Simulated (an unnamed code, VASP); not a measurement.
# Na: VASP beside the unnamed code

```
Na
1.0
    -2.60303    2.14413    2.14413
     2.14413   -2.60303    2.14413
     2.14413    2.14413   -2.60303
Na
1
Direct
  0.00000 0.00000 0.00000
```

Alike in both runs: task single point; functional PBEsol; k mesh 18 × 18 × 18; occupations gaussian, width 0.15 eV; no spin polarisation.

```csv
,VASP,unnamed code
version,VASP 6.6.1,unnamed code
potentials or method,"VASP PAW PBE potentials, release 64 (Na_pv)","scalar-relativistic, plane waves, PAW"
plane-wave cutoff (eV),520,420
valence electrons in the cell,7,9
```

```csv
,VASP,unnamed code,unnamed code less VASP
gap on the k mesh at the Fermi level (eV),none,none,-
pressure (GPa),0.2,0.2,-0.03
"traceless stress, the component that is largest in VASP (GPa)",2.15,2.14,-0.007
```

VASP's potentials were made for PBE, not for PBEsol. A gap of «none» marks a metal or a gap that the smearing closes. VASP's potentials hold 7 valence electrons a cell and the unnamed code's 9, so a difference there can come from the potentials and not from the codes.

Time and hardware:

- unnamed code: 7.2 s of wall time on 1 thread of an Arm Neoverse V2, started by `dft run input.yaml --threads 1 --pin off --max-ram 2560MiB --backend cpu --events-out ev --progress --plain --runs-dir out`.

Each time is that of a single run on a host shared with other jobs, which can slow it. A run may also have computed things that aren't shown. The unnamed code was a development build.
